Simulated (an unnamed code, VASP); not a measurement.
# TiS2: VASP beside the unnamed code

INCAR

```
PREC = Accurate
ENCUT = 500
EDIFF = 1E-6
ISMEAR = -1
SIGMA = 0.05
LREAL = F
LASPH = T
NELM = 120
ALGO = Normal
ISIF = 2
LWAVE = F
LCHARG = F
NBANDS = 19
GGA_COMPAT = F
```

File KPOINTS:

```
regular mesh
0
Gamma
  9 9 5
```

POSCAR

```
TiS2
1.0
    3.3423478029      0.0000000000      0.0000000000
   -1.6711739015      2.8945581056      0.0000000000
    0.0000000000      0.0000000000      5.5787428891
Ti S
1 2
Direct
    0.0000000000      0.0000000000      0.0000000000
    0.6666666667      0.3333333333      0.7500000000
    0.3333333333      0.6666666667      0.2500000000
```

File input.yaml:

```yaml
crystal:
  lattice:
    - [3.3423478029, 0.0, 0.0]
    - [-1.6711739015, 2.8945581056, 0.0]
    - [0.0, 0.0, 5.5787428891]
  atoms:
    - { symbol: Ti, position: [0.0, 0.0, 0.0] }
    - { symbol: S, position: [0.6666666667, 0.3333333333, 0.75] }
    - { symbol: S, position: [0.3333333333, 0.6666666667, 0.25] }
kpoints:
  mp_grid: { grid: [9, 9, 5] }
scf:
  occupations: { method: fermi_dirac, width: 0.05 }
hamiltonian:
  xc: lda
  pseudopotentials: { kind: all_electron, lapw: { basis_error: 0.002 } }
output:
  forces: true
  stress: true
  eigenvalues: true
```

Change from the starting cell: volume scaled by 0.94.

Alike in both runs: task single point; functional LDA; k mesh 9 × 9 × 5; occupations fermi-dirac, width 0.05 eV; no spin polarisation.

```csv
,VASP,unnamed code
version,VASP 6.6.1,unnamed code
potentials or method,"VASP PAW LDA potentials, release 64 (Ti_sv, S), cutoff 500 eV","all-electron LAPW, scalar-relativistic"
```

|  | VASP | unnamed code | unnamed code less VASP |
| --- | --- | --- | --- |
| gap on the k mesh at the Fermi level (eV) | none | none | - |
| pressure (GPa) | -0.2 | -0.2 | -0.01 |
| traceless stress, the component that is largest in VASP (GPa) | 1.06 | 1.01 | -0.051 |
| rms of the force components (eV/Å) | 0.140 | 0.133 | -0.0063 |

LDA's correlation is that of Perdew and Zunger in VASP and of Perdew and Wang (1992) in the unnamed code. Atom by atom the forces differ by 0.006 eV/Å (rms over components). A gap of «none» marks a metal or a gap that the smearing closes. The unnamed code ran all-electron here, and VASP with PAW potentials.

Time and hardware:

|  | VASP | unnamed code |
| --- | --- | --- |
| wall time | not given | 6.5 s |
| run on | 1 core | 2 threads |
| processor | Intel Xeon 6975P-C | AMD EPYC 7R43 (Zen 3) |
| launch command | `mpirun -np 1 vasp_std > vasp.out` | `dft run input.yaml --threads 2 --pin off --max-ram 8192MiB --backend cpu --events-out ev --progress --plain --runs-dir out` |

Each run was timed once on a shared host, so it is rough. A time includes anything else that the run computed. The unnamed code was a development build. These times show the scale of the cost.
